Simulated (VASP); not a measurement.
**Ni: single point with revPBE**

Crystal: Ni.

```xyz
4
Lattice="2.3967 0.0000 0.0000 -1.1984 2.0756 0.0000 0.0000 0.0000 7.8527" Properties=species:S:1:pos:R:3 pbc="T T T"
Ni    0.0000    0.0000    0.0000
Ni    0.0000    0.0000    3.9264
Ni    0.0000    1.3838    1.9632
Ni    1.1984    0.6919    5.8895
```

This isn't the form of Ni at room conditions, which is fcc.

| Item | Value |
| --- | --- |
| Program | VASP 6.6.1 |
| Task | single point |
| Functional | revPBE |
| Potentials or basis | VASP PAW PBE potentials, release 64 (Ni) |
| Cutoff | 520 eV |
| k mesh | 16 × 16 × 5 |
| Occupations | fermi-dirac, width 0.1 eV |
| Spin | no spin polarisation |

- Pressure: 32.3 GPa
- Band gap on the k mesh: zero (bands 20 and 21 overlap by 0.67 eV)

Stress tensor (GPa, compression positive):
```
32.32  0.00  0.00
 0.00 32.32  0.00
 0.00  0.00 32.21
```

Levels at points of the mesh, in eV from the Fermi level:
```csv
k point,band 18,band 19,band 20,band 21,band 22,band 23
"(0.00, 0.00, 0.00)",-0.79,-0.79,-0.52,-0.52,-0.42,-0.10
"(0.50, 0.00, 0.00)",0.11,0.11,0.13,0.29,1.45,2.89
```

Run time: 3.5 min on 1 thread of AMD EPYC 7R13, with other jobs on the host, peak memory 0.17 GiB.

Caveat: the cell stands under pressure; the PAW data sets were made with another functional, which shifts forces and pressure a little; the run has no spin polarisation. Spin polarisation is off, so any magnetic state and its effect on volume and gap are missing.
